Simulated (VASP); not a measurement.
# MgO in VASP: notebook

Runs on MgO. Level: PBE. Tasks: single point.

Everything below comes from runs of VASP 6.6.1. Logs are shortened: lines on timing, memory, paths and dates and some standing lists are left out, and cuts for length are marked.

## 1. The cell of the first run

The cell holds a slab with vacuum, 2 atoms: a = 3.221 Å, b = 3.221 Å, c = 28.000 Å, α = 90.00°, β = 90.00°, γ = 120.00°.

## 2. Single point, PBE

The input, INCAR:

```
PREC = Accurate
ENCUT = 520
EDIFF = 1E-6
ISMEAR = 0
SIGMA = 0.02
LREAL = F
LASPH = T
NELM = 120
ALGO = Normal
ISIF = 2
LWAVE = F
LCHARG = F
LDIPOL = T
IDIPOL = 3
DIPOL = 0.5 0.5 0.500
GGA = PE
NBANDS = 11
GGA_COMPAT = F
NELMDL = -8
```

The input, KPOINTS:

```
Automatic mesh
0
Gamma
  9 9 1
```

The input, POSCAR:

```
MgO
1.0
    3.2210000000      0.0000000000      0.0000000000
   -1.6105000000      2.7894678256      0.0000000000
    0.0000000000      0.0000000000     28.0000000000
Mg O
1 1
Direct
    0.3333333333      0.6666666667      0.5000000000
    0.6666666667      0.3333333333      0.5000000000
```

Potentials or basis: VASP PAW PBE potentials, release 64 (Mg, O).

On the command line:

```bash
$ cat potpaw_PBE.64/Mg/POTCAR potpaw_PBE.64/O/POTCAR > POTCAR
$ mpirun -np 1 vasp_std > vasp.out
```

OUTCAR:

```text
PREC = Accurate
   ENCUT = 520
   EDIFF = 1E-6
   ISMEAR = 0
   LREAL = F
   LASPH = T
   NELM = 120
   ISIF = 2
   GGA = PE
   NELMDL = -8

 ion  position               nearest neighbor table
   1  0.333  0.667  0.500-   2 1.86   2 1.86   2 1.86
   2  0.667  0.333  0.500-   1 1.86   1 1.86   1 1.86

  LATTYP: Found a hexagonal cell.
 ALAT       =     3.2210000000
 C/A-ratio  =     8.6929524992

  Lattice vectors:

 A1 = (   3.2210000000,   0.0000000000,   0.0000000000)
 A2 = (  -1.6105000000,   2.7894678256,   0.0000000000)
 A3 = (   0.0000000000,   0.0000000000,  28.0000000000)

Analysis of symmetry for initial positions (statically):
=====================================================================
 Subroutine PRICEL returns:
 Original cell was already a primitive cell.

 Routine SETGRP: Setting up the symmetry group for a
 hexagonal supercell.

 Subroutine GETGRP returns: Found 12 space group operations
 (whereof 12 operations were pure point group operations)
 out of a pool of 24 trial point group operations.

The static configuration has the point symmetry D_3h.

Analysis of symmetry for dynamics (positions and initial velocities):
=====================================================================
 Subroutine PRICEL returns:
 Original cell was already a primitive cell.

 Routine SETGRP: Setting up the symmetry group for a
 hexagonal supercell.

 Subroutine GETGRP returns: Found 12 space group operations
 (whereof 12 operations were pure point group operations)
 out of a pool of 24 trial point group operations.

The dynamic configuration has the point symmetry D_3h.

 Subroutine INISYM returns: Found 12 space group operations
 (whereof 12 operations are pure point group operations),
 and found     1 'primitive' translations

----------------------------------------------------------------------------------------

                                     Primitive cell

  volume of cell :     251.5765

  direct lattice vectors                    reciprocal lattice vectors
     3.221000000  0.000000000  0.000000000     0.310462589  0.179245659  0.000000000
    -1.610500000  2.789467826  0.000000000     0.000000000  0.358491319  0.000000000
     0.000000000  0.000000000 28.000000000     0.000000000  0.000000000  0.035714286

  length of vectors
     3.221000000  3.221000000 28.000000000     0.358491319  0.358491319  0.035714286

  position of ions in fractional coordinates (direct lattice)
     0.333333333  0.666666667  0.500000000
     0.666666667  0.333333333  0.500000000

  ion indices of the primitive-cell ions
   primitive index   ion index
                 1           1
                 2           2

----------------------------------------------------------------------------------------

 KPOINTS: Automatic mesh

Automatic generation of k-mesh.
 Grid dimensions read from file:
 generate k-points for:    9    9    1

 Generating k-lattice:

  Cartesian coordinates                     Fractional coordinates (reciprocal lattice)
     0.034495843  0.019916184  0.000000000     0.111111111  0.000000000  0.000000000
     0.000000000  0.039832369  0.000000000     0.000000000  0.111111111  0.000000000
     0.000000000  0.000000000  0.035714286     0.000000000  0.000000000  1.000000000

  Length of vectors
     0.039832369  0.039832369  0.035714286

  Shift w.r.t. Gamma in fractional coordinates (k-lattice)
     0.000000000  0.000000000  0.000000000

 Subroutine IBZKPT returns following result:
 ===========================================

 Found     12 irreducible k-points:

 Following reciprocal coordinates:
            Coordinates               Weight
  0.000000  0.000000  0.000000      1.000000
  0.111111 -0.000000  0.000000      6.000000
  0.222222 -0.000000  0.000000      6.000000
  0.333333 -0.000000  0.000000      6.000000
  0.444444 -0.000000  0.000000      6.000000
  0.111111  0.111111  0.000000      6.000000
  0.222222  0.111111  0.000000     12.000000
  0.333333  0.111111  0.000000     12.000000
  0.444444  0.111111  0.000000      6.000000
  0.222222  0.222222  0.000000      6.000000
  0.333333  0.222222  0.000000     12.000000
  0.333333  0.333333  0.000000      2.000000
   k-points           NKPTS =     12   k-points in BZ     NKDIM =     12   number of bands    NBANDS=     11
   number of dos      NEDOS =    301   number of ions     NIONS =      2
   total plane-waves  NPLWV = 120960
   dimension x,y,z NGX =    24 NGY =   24 NGZ =  210
   dimension x,y,z NGXF=    48 NGYF=   48 NGZF=  420
   ions per type =               1   1
   NGX,Y,Z   is equivalent  to a cutoff of  12.39, 12.39, 12.47 a.u.
   NGXF,Y,Z  is equivalent  to a cutoff of  24.77, 24.77, 24.94 a.u.
 SYSTEM =  unknown system
   PREC   = accura    normal or accurate (medium, high low for compatibility)
   ISTART =      0    job   : 0-new  1-cont  2-samecut
   ICHARG =      2    charge: 1-file 2-atom 10-const
   ISPIN  =      1    spin polarized calculation?
   LNONCOLLINEAR =      F non collinear calculations
   LSORBIT =      F    spin-orbit coupling
   LASPH  =      T    aspherical Exc in radial PAW
   ENCUT  =  520.0 eV  38.22 Ry    6.18 a.u.   5.99  5.99 52.06*2*pi/ulx,y,z
   NELM   =    120;   NELMIN=  2; NELMDL= -8     # of ELM steps
   EDIFF  = 0.1E-05   stopping-criterion for ELM
   LREAL  =      F    real-space projection
[... 7 lines left out ...]
   TEBEG  =    0.0;   TEEND  =   0.0 temperature during run
   PSTRESS=    0.0 pullay stress
   NELECT =       8.0000    total number of electrons
   NUPDOWN=      -1.0000    fix difference up-down
   EMIN   =  10.00;   EMAX   =-10.00  energy-range for DOS
   EFERMI =   0.00;   METHOD = LEGACY
   ISMEAR =     0;   SIGMA  =   0.02  broadening in eV -4-tet -1-fermi 0-gaus
   EFERMI_NEDOS =   21; number of points for ismear=-14 and -15
   IALGO  =     38    algorithm
   IMIX   =      4    mixing-type and parameters
     AMIX     =   0.40;   BMIX     =  1.00
     AMIX_MAG =   1.60;   BMIX_MAG =  1.00
  volume/ion in A,a.u.               =     125.79       848.86
  Fermi-wavevector in a.u.,A,eV,Ry     =   0.518658  0.980122  3.660057  0.269007
  Thomas-Fermi vector in A             =   1.535658
   LORBIT       =      0    0 simple, 1 ext, 2 COOP (PROOUT), +10 PAW based schemes
   GGA     = PE    functional components
   LHFCALC =     F    Hartree Fock is set to
   AEXX    =    0.0000 exact exchange contribution
   IVDW    =     0    specifies the selected vdW correction
   LEPSILON=     F    determine dielectric tensor
   LRPA    =     F    only Hartree local field effects (RPA)
 non-spin polarized calculation
 Gauss-broadening in eV      SIGMA  =   0.02
  energy-cutoff  :      520.00
  volume of cell :      251.58
 maximum number of plane-waves:      6852
 NGX is ok and might be reduce to    24
   NGX = 11   NGY = 11   NGZ =105

 number of electron       8.0000000 magnetization

 dipolmoment           0.000000      0.000000     -0.000000 electrons x Angstroem

 Free energy of the ion-electron system (eV)
  ---------------------------------------------------
  ext. energy  EPLUGINS =         0.00000000
  ---------------------------------------------------
  free energy    TOTEN  =       -10.93437634 eV

  energy without entropy =      -10.93437634  energy(sigma->0) =      -10.93437634

 E-fermi :  -4.8816     XC(G=0):  -1.3729

 val. band max:       -4.9919599568   @ k =   0.3333   0.3333   0.0000
 cond. band min:      -1.4397236430   @ k =   0.0000   0.0000   0.0000
 fundamental gap:      3.5522363138
 Fermi energy:        -4.8816150232

 k-point     1 :       0.0000    0.0000    0.0000
  band No.  band energies     occupation
      1     -20.4133      2.00000
      2      -6.0186      2.00000
      3      -5.2620      2.00000
      4      -5.2620      2.00000
      5      -1.4397      0.00000
      6       0.1056      0.00000
      7       0.5987      0.00000
      8       0.9428      0.00000
      9       1.0102      0.00000
     10       1.8337      0.00000
     11       1.9158      0.00000

 k-point     2 :       0.1111   -0.0000    0.0000
  band No.  band energies     occupation
      1     -20.3602      2.00000
      2      -5.9238      2.00000
      3      -5.5971      2.00000
      4      -5.2882      2.00000
      5      -1.0741      0.00000
      6       0.2983      0.00000
      7       0.8406      0.00000
      8       1.1706      0.00000
      9       1.2653      0.00000
     10       2.0479      0.00000
     11       2.1760      0.00000

 k-point     3 :       0.2222   -0.0000    0.0000
  band No.  band energies     occupation
      1     -20.2228      2.00000
      2      -6.2897      2.00000
      3      -5.6711      2.00000
      4      -5.3532      2.00000
      5      -0.1822      0.00000
      6       0.8538      0.00000
      7       1.5617      0.00000
      8       1.8541      0.00000
      9       2.0090      0.00000
     10       2.6881      0.00000
     11       2.9292      0.00000

 k-point     4 :       0.3333   -0.0000    0.0000
  band No.  band energies     occupation
      1     -20.0610      2.00000
      2      -6.9311      2.00000
      3      -5.4250      2.00000
      4      -5.3585      2.00000
      5       1.0482      0.00000
      6       1.6943      0.00000
      7       2.7557      0.00000
      8       2.9923      0.00000
      9       3.2049      0.00000
     10       3.7438      0.00000
     11       4.1165      0.00000
[... 71 lines left out ...]
 k-point    10 :       0.2222    0.2222    0.0000
  band No.  band energies     occupation
      1     -19.9898      2.00000
      2      -6.9130      2.00000
      3      -5.8147      2.00000
      4      -5.2182      2.00000
      5       1.7819      0.00000
      6       2.1932      0.00000
      7       3.4722      0.00000
      8       3.6829      0.00000
      9       3.9233      0.00000
     10       4.4010      0.00000
     11       4.8276      0.00000

 k-point    11 :       0.3333    0.2222    0.0000
  band No.  band energies     occupation
      1     -19.9068      2.00000
      2      -6.9982      2.00000
      3      -6.0914      2.00000
      4      -5.0490      2.00000
      5       3.1784      0.00000
      6       3.2714      0.00000
      7       4.7762      0.00000
      8       5.1333      0.00000
      9       5.1394      0.00000
     10       5.4670      0.00000
     11       5.5293      0.00000

 k-point    12 :       0.3333    0.3333    0.0000
  band No.  band energies     occupation
      1     -19.8785      2.00000
      2      -6.6934      2.00000
      3      -6.5493      2.00000
      4      -4.9920      2.00000
      5       4.0176      0.00000
      6       4.4531      0.00000
      7       4.5341      0.00000
      8       4.7098      0.00000
      9       5.7695      0.00000
     10       6.4235      0.00000
     11       6.9835      0.00000

------------------------ aborting loop because EDIFF is reached ----------------------------------------

 vacuum level on the upper side and lower side of the slab       (xc-potential included)        -0.009        -0.009

  FORCE on cell =-STRESS in cart. coord.  units (eV):
  Direction    XX          YY          ZZ          XY          YZ          ZX
  --------------------------------------------------------------------------------------
  -------------------------------------------------------------------------------------
  Total        1.9701029      1.9701029     -0.0226520      0.0000000      0.0000000      0.0000000
  in kB       12.5466959     12.5466959     -0.1442603      0.0000000      0.0000000      0.0000000
  external PRESSURE =       8.3163772 kB  Pullay stress =       0.0000000 kB

 VOLUME and BASIS-vectors are now :
 -----------------------------------------------------------------------------
  energy-cutoff  :      520.00
  volume of cell :      251.58
      direct lattice vectors                 reciprocal lattice vectors
     3.221000000  0.000000000  0.000000000     0.310462589  0.179245659  0.000000000
    -1.610500000  2.789467826  0.000000000     0.000000000  0.358491319  0.000000000
     0.000000000  0.000000000 28.000000000     0.000000000  0.000000000  0.035714286

 POSITION                                       TOTAL-FORCE (eV/Angst)
 -----------------------------------------------------------------------------------
     -0.00000      1.85965     14.00000        -0.000000      0.000000      0.000000
      1.61050      0.92982     14.00000         0.000000      0.000000      0.000000
 -----------------------------------------------------------------------------------
    total drift:                               -0.000000      0.000000      0.000000

  FREE ENERGIE OF THE ION-ELECTRON SYSTEM (eV)
  ---------------------------------------------------
  free  energy   TOTEN  =       -10.9343763403 eV

  energy  without entropy=      -10.9343763403  energy(sigma->0) =      -10.93437634

 vacuum level on the upper side and lower side of the slab         0.595         0.595
```

Wall time 78 s (1 thread of Intel Xeon 8481C, shared host); peak memory 0.34 GiB.

Results:

```yaml
Free_energy: -10.9344 eV
Band_gap_on_the_k_mesh: 3.55 eV (least direct gap 3.82 eV)
```

Levels at points of the mesh, in eV from the valence-band top:
```tsv
k point	band 1	band 2	band 3	band 4	band 5	band 6	band 7	band 8	band 9
(0.00, 0.00, 0.00)	-15.42	-1.03	-0.27	-0.27	3.55	5.10	5.59	5.93	6.00
```

## 3. Single point, PBE

This run uses another cell than the first one.

The input, INCAR:

```
PREC     = Accurate       # precision mode
ENCUT    = 520            # plane-wave cutoff, eV
EDIFF    = 1E-6           # SCF threshold, eV
ISMEAR   = 0              # smearing method
SIGMA    = 0.02           # smearing width, eV
LREAL    = F              # projectors in reciprocal space
LASPH    = T              # aspherical terms in the spheres
NELM     = 120            # most SCF steps
ALGO     = Normal         # electronic algorithm
ISIF     = 2              # what is computed and relaxed
LWAVE    = F              # write WAVECAR
LCHARG   = F              # write CHGCAR
LDIPOL   = T            
IDIPOL   = 3            
DIPOL    = 0.5 0.5 0.500
GGA      = PE             # functional
NBANDS   = 11             # bands
GGA_COMPAT= F            
NELMDL   = -8
```

The input, KPOINTS:

```
regular mesh
0
Gamma
  9 9 1
```

The input, POSCAR:

```
MgO
1.0
    3.3060000000      0.0000000000      0.0000000000
   -1.6530000000      2.8630799849      0.0000000000
    0.0000000000      0.0000000000     28.0000000000
Mg O
1 1
Direct
    0.3333333333      0.6666666667      0.5000000000
    0.6666666667      0.3333333333      0.5000000000
```

Potentials or basis: VASP PAW PBE potentials, release 64 (Mg, O).

On the command line:

```bash
$ cat potpaw_PBE.64/Mg/POTCAR potpaw_PBE.64/O/POTCAR > POTCAR
$ mpirun -np 1 vasp_std > vasp.out
```

It took 88 s on 1 thread of Intel Xeon 8481C, shared host; peak memory 0.41 GiB.

Results (log left out):

```
Free energy            : -10.9817 eV
Band gap on the k mesh : 3.36 eV (least direct gap 3.69 eV)
```

Levels at points of the mesh, in eV from the valence-band top:
```csv
k point,band 1,band 2,band 3,band 4,band 5,band 6,band 7,band 8,band 9
"(0.00, 0.00, 0.00)",-15.34,-0.95,-0.34,-0.34,3.36,5.01,5.52,5.86,5.90
```

## 4. Single point, PBE

This run uses another cell than the first one.

The input, INCAR:

```
SYSTEM = MgO
PREC     = Accurate       ! precision mode
ENCUT    = 520            ! plane-wave cutoff, eV
EDIFF    = 1E-6           ! SCF threshold, eV
ISMEAR   = 0              ! smearing method
SIGMA    = 0.02           ! smearing width, eV
LREAL    = .FALSE.        ! projectors in reciprocal space
LASPH    = .TRUE.         ! aspherical terms in the spheres
NELM     = 120            ! most SCF steps
ALGO     = Normal         ! electronic algorithm
ISIF     = 2              ! what is computed and relaxed
LWAVE    = .FALSE.        ! write WAVECAR
LCHARG   = .FALSE.        ! write CHGCAR
LDIPOL   = .TRUE.       
IDIPOL   = 3            
DIPOL    = 0.5 0.5 0.500
GGA      = PE             ! functional
NBANDS   = 11             ! bands
GGA_COMPAT= .FALSE.      
NELMDL   = -8
```

The input, KPOINTS:

```
regular mesh
0
G
  9 9 1
  0 0 0
```

The input, POSCAR:

```
MgO
1.0
    3.3490000000      0.0000000000      0.0000000000
   -1.6745000000      2.9003190773      0.0000000000
    0.0000000000      0.0000000000     28.0000000000
Mg O
1 1
Direct
    0.3333333333      0.6666666667      0.5000000000
    0.6666666667      0.3333333333      0.5000000000
```

On the command line:

```bash
$ cat potpaw_PBE.64/Mg/POTCAR potpaw_PBE.64/O/POTCAR > POTCAR
$ mpirun -np 1 vasp_std > vasp.out
```

It took 91 s on 1 thread of Intel Xeon 8481C, shared host; peak memory 0.41 GiB.

It converged, with:

```
Free energy            : -10.9666 eV
Band gap on the k mesh : 3.25 eV (least direct gap 3.62 eV)
```

Levels at points of the mesh, in eV from the valence-band top:
```csv
k point,band 1,band 2,band 3,band 4,band 5,band 6,band 7,band 8,band 9
"(0.00, 0.00, 0.00)",-15.30,-0.91,-0.36,-0.36,3.25,4.96,5.48,5.83,5.85
```

## 5. Single point, PBE

This run uses another cell than the first one.

The input, INCAR:

```
PREC = Accurate
ENCUT = 520
EDIFF = 1E-6
ISMEAR = 0
SIGMA = 0.02
LREAL = F
LASPH = T
NELM = 120
ALGO = Normal
ISIF = 2
LWAVE = F
LCHARG = F
LDIPOL = T
IDIPOL = 3
DIPOL = 0.5 0.5 0.500
GGA = PE
NBANDS = 11
GGA_COMPAT = F
NELMDL = -8
```

The input, KPOINTS:

```
Automatic mesh
0
Gamma
  9 9 1
```

The input, POSCAR:

```
MgO
1.0
    3.3910000000      0.0000000000      0.0000000000
   -1.6955000000      2.9366921442      0.0000000000
    0.0000000000      0.0000000000     28.0000000000
Mg O
1 1
Direct
    0.3333333333      0.6666666667      0.5000000000
    0.6666666667      0.3333333333      0.5000000000
```

On the command line:

```bash
$ cat potpaw_PBE.64/Mg/POTCAR potpaw_PBE.64/O/POTCAR > POTCAR
$ mpirun -np 1 vasp_std > vasp.out
```

Run time: 70 s. Hardware: 1 thread of Intel Xeon 8481C, shared host; peak memory 0.42 GiB.

It converged, with:

* Free energy: -10.9302 eV
* Band gap on the k mesh: 3.15 eV (least direct gap 3.54 eV)

Levels at points of the mesh, in eV from the valence-band top:
```tsv
k point	band 1	band 2	band 3	band 4	band 5	band 6	band 7	band 8	band 9
(0.00, 0.00, 0.00)	-15.26	-0.87	-0.39	-0.39	3.15	4.92	5.45	5.79	5.81
```

## 6. Summary

```tsv
cell	gap on the mesh (eV)
a = 3.221, b = 3.221, c = 28.000 Å, angles 90.0, 90.0, 120.0°, 2 atoms	3.55
a = 3.306, b = 3.306, c = 28.000 Å, angles 90.0, 90.0, 120.0°, 2 atoms	3.36
a = 3.349, b = 3.349, c = 28.000 Å, angles 90.0, 90.0, 120.0°, 2 atoms	3.25
a = 3.391, b = 3.391, c = 28.000 Å, angles 90.0, 90.0, 120.0°, 2 atoms	3.15
```

Alike in all rows: task single point; level PBE; potentials or basis VASP PAW PBE potentials, release 64 (Mg, O); no spin polarisation; k mesh 9 × 9 × 1; cutoff (eV) 520; smearing gaussian 0.02 eV.

Absolute energies hang on the potentials; compare differences alone.
